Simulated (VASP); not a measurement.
# ScGeH (P6_3/mmc) in VASP: notebook

Runs on ScGeH. Level: PBE. Tasks: single point, relaxation of cell and atoms.

Everything below comes from runs of VASP 6.6.1. Logs are shortened: lines on timing, memory, paths and dates and some standing lists are left out, and cuts for length are marked.

### Step 1. The cell of the first run

Symmetry: P6_3/mmc, No. 194, hexagonal system. The conventional cell has a = 3.756 Å, b = 3.756 Å, c = 7.092 Å, α = 90.00°, β = 90.00°, γ = 120.00°. Sc (site symmetry -3m) has 6 Ge at 2.80 Å and 6 H at 2.80 Å and 8 Sc at 3.55 to 3.76 Å within 3.8 Å. Within 2.9 Å of Ge (site symmetry -6m2) lie 3 H at 2.17 Å and 6 Sc at 2.80 Å. H (site symmetry -6m2) has 3 Ge at 2.17 Å and 6 Sc at 2.80 Å within 2.9 Å.

The cell was generated, and may not be a known phase.

### Step 2. Single point, PBE

INCAR reads:

```
SYSTEM = ScGeH
PREC = Accurate ; ENCUT = 520
EDIFF = 1E-7 ; ISMEAR = 0
SIGMA = 0.1 ; LREAL = .FALSE.
LASPH = .TRUE. ; NELM = 100
ALGO = Normal ; ISIF = 2
LWAVE = .FALSE. ; LCHARG = .FALSE.
GGA = PE ; NBANDS = 35
```

KPOINTS reads:

```
Automatic mesh
0
G
  12 12 6
  0 0 0
```

POSCAR reads:

```
ScGeH
1.0
    3.7555651288      0.0000000000      0.0000000000
   -1.8777825644      3.2524148071      0.0000000000
    0.0000000000      0.0000000000      7.0918614277
Sc Ge H
2 2 2
Direct
    0.0000000000      0.0000000000      0.5000000000
    0.0000000000      0.0000000000      0.0000000000
    0.6666666667      0.3333333333      0.2500000000
    0.3333333333      0.6666666667      0.7500000000
    0.3333333333      0.6666666667      0.2500000000
    0.6666666667      0.3333333333      0.7500000000
```

Potentials or basis: VASP PAW PBE potentials, release 64 (Sc_sv, Ge_d, H).

Started as:

```
$ cat potpaw_PBE.64/Sc_sv/POTCAR potpaw_PBE.64/Ge_d/POTCAR potpaw_PBE.64/H/POTCAR > POTCAR
$ mpirun -np 1 vasp_std > vasp.out
```

OUTCAR:

```text
SYSTEM = ScGeH
   PREC = Accurate
   ENCUT = 520
   EDIFF = 1E-7
   ISMEAR = 0
   LREAL = .FALSE.
   LASPH = .TRUE.
   NELM = 100
   ISIF = 2
   GGA = PE

 ion  position               nearest neighbor table
   1  0.000  0.000  0.500-   3 2.80   4 2.80   4 2.80   3 2.80   3 2.80   4 2.80
   2  0.000  0.000  0.000-   3 2.80   4 2.80   4 2.80   3 2.80   3 2.80   4 2.80
   3  0.667  0.333  0.250-   1 2.80   2 2.80   1 2.80   2 2.80   1 2.80   2 2.80
   4  0.333  0.667  0.750-   1 2.80   2 2.80   1 2.80   2 2.80   1 2.80   2 2.80
   5  0.333  0.667  0.250-
   6  0.667  0.333  0.750-

  LATTYP: Found a hexagonal cell.
 ALAT       =     3.7555651288
 C/A-ratio  =     1.8883606553

  Lattice vectors:

 A1 = (   3.7555651288,   0.0000000000,   0.0000000000)
 A2 = (  -1.8777825644,   3.2524148071,   0.0000000000)
 A3 = (   0.0000000000,   0.0000000000,   7.0918614277)

Analysis of symmetry for initial positions (statically):
=====================================================================
 Subroutine PRICEL returns:
 Original cell was already a primitive cell.

 Routine SETGRP: Setting up the symmetry group for a
 hexagonal supercell.

 Subroutine GETGRP returns: Found 24 space group operations
 (whereof 12 operations were pure point group operations)
 out of a pool of 24 trial point group operations.

The static configuration has the point symmetry D_3d.
 The point group associated with its full space group is D_6h.

Analysis of symmetry for dynamics (positions and initial velocities):
=====================================================================
 Subroutine PRICEL returns:
 Original cell was already a primitive cell.

 Routine SETGRP: Setting up the symmetry group for a
 hexagonal supercell.

 Subroutine GETGRP returns: Found 24 space group operations
 (whereof 12 operations were pure point group operations)
 out of a pool of 24 trial point group operations.

The dynamic configuration has the point symmetry D_3d.
 The point group associated with its full space group is D_6h.

 Subroutine INISYM returns: Found 24 space group operations
 (whereof 12 operations are pure point group operations),
 and found     1 'primitive' translations

----------------------------------------------------------------------------------------

                                     Primitive cell

  volume of cell :      86.6246

[... 99 lines left out ...]
   NSW    =      0    number of steps for IOM
   IBRION =     -1    ionic relax: 0-MD 1-quasi-New 2-CG
   NFREE  =      0    steps in history (QN), initial steepest desc. (CG)
   ISIF   =      2    stress and relaxation
   ISYM   =      2    0-nonsym 1-usesym 2-fastsym
   POTIM  = 0.5000    time-step for ionic-motion
   TEBEG  =    0.0;   TEEND  =   0.0 temperature during run
   PSTRESS=    0.0 pullay stress
   NELECT =      52.0000    total number of electrons
   NUPDOWN=      -1.0000    fix difference up-down
   EMIN   =  10.00;   EMAX   =-10.00  energy-range for DOS
   EFERMI =   0.00;   METHOD = LEGACY
   ISMEAR =     0;   SIGMA  =   0.10  broadening in eV -4-tet -1-fermi 0-gaus
   EFERMI_NEDOS =   21; number of points for ismear=-14 and -15
   IALGO  =     38    algorithm
   IMIX   =      4    mixing-type and parameters
     AMIX     =   0.40;   BMIX     =  1.00
     AMIX_MAG =   1.60;   BMIX_MAG =  1.00
  volume/ion in A,a.u.               =      14.44        97.43
  Fermi-wavevector in a.u.,A,eV,Ry     =   1.381006  2.609722 25.948713  1.907177
  Thomas-Fermi vector in A             =   2.505830
   LORBIT       =      0    0 simple, 1 ext, 2 COOP (PROOUT), +10 PAW based schemes
   GGA     = PE    functional components
   LHFCALC =     F    Hartree Fock is set to
   AEXX    =    0.0000 exact exchange contribution
   IVDW    =     0    specifies the selected vdW correction
   LEPSILON=     F    determine dielectric tensor
   LRPA    =     F    only Hartree local field effects (RPA)
 non-spin polarized calculation
 Gauss-broadening in eV      SIGMA  =   0.10
  energy-cutoff  :      520.00
  volume of cell :       86.62
 maximum number of plane-waves:      2361
 NGX is ok and might be reduce to    28

 number of electron      52.0000007 magnetization

 Free energy of the ion-electron system (eV)
  ---------------------------------------------------
  ext. energy  EPLUGINS =         0.00000000
  ---------------------------------------------------
  free energy    TOTEN  =       -29.05993961 eV

  energy without entropy =      -29.05202864  energy(sigma->0) =      -29.05598412

 E-fermi :   5.3660     XC(G=0): -10.7817

 val. band max:        5.3440850440   @ k =   0.3333   0.0000   0.1667
 cond. band min:       5.3824238810   @ k =   0.3333   0.0000   0.5000
 fundamental gap:      0.0383388370
 Fermi energy:         5.3660048617

 k-point     1 :       0.0000    0.0000    0.0000
  band No.  band energies     occupation
      1     -44.3574      2.00000
      2     -44.3496      2.00000
      3     -23.0278      2.00000
      4     -22.9922      2.00000
      5     -22.9922      2.00000
      6     -22.9824      2.00000
[... 901 lines left out ...]
     34       8.3504      0.00000
     35       8.6733      0.00000

 [... further k-points ...]

------------------------ aborting loop because EDIFF is reached ----------------------------------------

  FORCE on cell =-STRESS in cart. coord.  units (eV):
  Direction    XX          YY          ZZ          XY          YZ          ZX
  --------------------------------------------------------------------------------------
  -------------------------------------------------------------------------------------
  Total        0.0629783      0.0629783      0.0568033      0.0000000      0.0000000      0.0000000
  in kB        1.1648234      1.1648234      1.0506127      0.0000000      0.0000000      0.0000000
  external PRESSURE =       1.1267532 kB  Pullay stress =       0.0000000 kB

 VOLUME and BASIS-vectors are now :
 -----------------------------------------------------------------------------
  energy-cutoff  :      520.00
  volume of cell :       86.62
      direct lattice vectors                 reciprocal lattice vectors
     3.755565129  0.000000000  0.000000000     0.266271511  0.153731928  0.000000000
    -1.877782564  3.252414807  0.000000000     0.000000000  0.307463857  0.000000000
     0.000000000  0.000000000  7.091861428     0.000000000  0.000000000  0.141006703

 POSITION                                       TOTAL-FORCE (eV/Angst)
 -----------------------------------------------------------------------------------
      0.00000      0.00000      3.54593        -0.000000     -0.000000     -0.000000
      0.00000      0.00000      0.00000        -0.000000     -0.000000     -0.000000
      1.87778      1.08414      1.77297         0.000000     -0.000000     -0.000000
     -0.00000      2.16828      5.31890        -0.000000      0.000000      0.000000
     -0.00000      2.16828      1.77297        -0.000000      0.000000     -0.000000
      1.87778      1.08414      5.31890        -0.000000     -0.000000     -0.000000
 -----------------------------------------------------------------------------------
    total drift:                                0.000000     -0.000000      0.000000

  FREE ENERGIE OF THE ION-ELECTRON SYSTEM (eV)
  ---------------------------------------------------
  free  energy   TOTEN  =       -29.0599396095 eV

  energy  without entropy=      -29.0520286351  energy(sigma->0) =      -29.05598412
```

OSZICAR:

```text
N       E                     dE             d eps       ncg     rms          rms(c)
DAV:   1     0.662428885669E+03    0.66243E+03   -0.23684E+04  5814   0.315E+03
DAV:   2     0.670850019317E+02   -0.59534E+03   -0.58160E+03  5472   0.847E+02
DAV:   3    -0.253914305583E+02   -0.92476E+02   -0.90303E+02  6899   0.249E+02
DAV:   4    -0.320617485721E+02   -0.66703E+01   -0.65279E+01  7317   0.682E+01
DAV:   5    -0.323488196753E+02   -0.28707E+00   -0.28631E+00  8360   0.159E+01    0.107E+01
DAV:   6    -0.290664927957E+02    0.32823E+01   -0.10061E+01  8461   0.419E+01    0.307E+00
DAV:   7    -0.290783340810E+02   -0.11841E-01   -0.11975E+00  7493   0.103E+01    0.175E+00
DAV:   8    -0.290742085651E+02    0.41255E-02   -0.22495E-01  7551   0.470E+00    0.888E-01
DAV:   9    -0.290604031432E+02    0.13805E-01   -0.10548E-01  7780   0.264E+00    0.185E-01
DAV:  10    -0.290600352328E+02    0.36791E-03   -0.86815E-03  7861   0.920E-01    0.116E-01
DAV:  11    -0.290599407900E+02    0.94443E-04   -0.84057E-04  7433   0.281E-01    0.197E-02
DAV:  12    -0.290599428032E+02   -0.20132E-05   -0.13208E-04  8573   0.875E-02    0.139E-02
DAV:  13    -0.290599398829E+02    0.29204E-05   -0.32920E-05  7657   0.437E-02    0.665E-03
DAV:  14    -0.290599396070E+02    0.27582E-06   -0.61362E-06  7070   0.194E-02    0.169E-03
DAV:  15    -0.290599396095E+02   -0.24884E-08   -0.18697E-07  4871   0.397E-03
   1 F= -.29059940E+02 E0= -.29055984E+02  d E =-.791097E-02
```

Run time: 1.8 min. Hardware: 1 thread of Intel Xeon 6975P-C (Granite Rapids), shared host; peak memory 0.33 GiB.

Results:

| Item | Value |
| --- | --- |
| Free energy | -29.0599 eV |
| Pressure | 0.1 GPa |
| Band gap on the k mesh | zero (bands 26 and 27 overlap by 1.34 eV) |

### Step 3. Relaxation of cell and atoms, PBE

This run uses another cell than the first one, of 14.33 Å³/atom.

INCAR reads:

```
SYSTEM = ScGeH
ALGO = Normal
EDIFF = 1E-6
EDIFFG = -0.01
ENCUT = 600
GGA = PE
IBRION = 2
ISIF = 3
ISMEAR = 0
LASPH = .TRUE.
LCHARG = .FALSE.
LREAL = .FALSE.
LWAVE = .FALSE.
NELM = 100
NSW = 100
PREC = Accurate
SIGMA = 0.1
```

KPOINTS reads:

```
k-points
0
G
  12 12 6
  0 0 0
```

POSCAR reads:

```
ScGeH
1.0
    3.8062233200      0.0000000000      0.0000000000
   -1.9031116600      3.2962860900      0.0000000000
    0.0000000000      0.0000000000      6.8511525400
Sc Ge H
2 2 2
Direct
    0.0000000000      0.0000000000      0.5000000000
    0.0000000000      0.0000000000      0.0000000000
    0.6666666700      0.3333333300      0.2500000000
    0.3333333300      0.6666666700      0.7500000000
    0.3333333300      0.6666666700      0.2500000000
    0.6666666700      0.3333333300      0.7500000000
```

Potentials or basis: VASP PAW PBE potentials, release 64 (Sc_sv, Ge_d, H).

Started as:

```
$ cat potpaw_PBE.64/Sc_sv/POTCAR potpaw_PBE.64/Ge_d/POTCAR potpaw_PBE.64/H/POTCAR > POTCAR
$ mpirun -np 1 vasp_std > vasp.out
```

Run time: 8.4 min. Hardware: 1 thread of Intel Xeon 6975P-C (Granite Rapids), shared host; peak memory 0.38 GiB.

The run converged. Its results:

```
Free energy                           : -29.0605 eV
Relaxed volume                        : 14.47 Å³/atom
Relaxed cell                          : a = 3.759 Å, b = 3.759 Å, c = 7.096 Å, α = 90.00°, β = 90.00°, γ = 120.00°
Space group after relaxing (to 0.1 Å) : P6_3/mmc (No. 194)
Energy gained by relaxing             : 6.6 meV/atom
Ionic steps                           : 7
Pressure after relaxing               : 0.0 GPa
Band gap on the k mesh                : zero (bands 26 and 27 overlap by 1.34 eV)
```

The path:
```
step  energy change (eV)  largest force (eV/Å)  pressure (GPa)  volume (Å³)
   1              0.0000                0.0000            0.92        85.96
   2             -0.0258                0.0000           -0.13        86.97
   3             -0.0337                0.0000           -1.10        87.99
   4             -0.0394                0.0000           -0.05        86.85
   5             -0.0394                0.0000           -0.07        86.88
   6             -0.0394                0.0000           -0.10        86.90
   7             -0.0395                0.0000            0.03        86.83
```

Final structure:
```xyz
6
Lattice="3.7588 0.0000 0.0000 -1.8794 3.2552 0.0000 0.0000 0.0000 7.0962" Properties=species:S:1:pos:R:3 pbc="T T T"
Sc   -1.8794    3.2552    3.5481
Sc   -1.8794    3.2552    0.0000
Ge    1.8794    1.0851    1.7741
Ge    0.0000    2.1701    5.3222
H     0.0000    2.1701    1.7741
H     1.8794    1.0851    5.3222
```

Levels at points of the mesh, in eV from the Fermi level:
| k point | band 23 | band 24 | band 25 | band 26 | band 27 | band 28 | band 29 | band 30 |
| --- | --- | --- | --- | --- | --- | --- | --- | --- |
| (0.00, 0.00, 0.00) | -0.77 | -0.44 | 0.19 | 0.93 | 0.93 | 1.10 | 1.10 | 1.11 |
| (0.50, 0.00, 0.00) | -2.23 | -1.75 | -1.30 | -0.96 | 0.13 | 0.64 | 1.99 | 2.13 |
| (0.00, 0.00, 0.50) | -0.13 | -0.13 | -0.13 | -0.13 | 0.51 | 0.51 | 1.54 | 1.54 |
| (0.50, 0.00, 0.50) | -1.59 | -1.59 | -0.77 | -0.77 | -0.05 | -0.05 | 1.60 | 1.60 |

[end of part 1 of 2]

The gap in the log of VASP goes by the Fermi energy; the results here count the filled bands.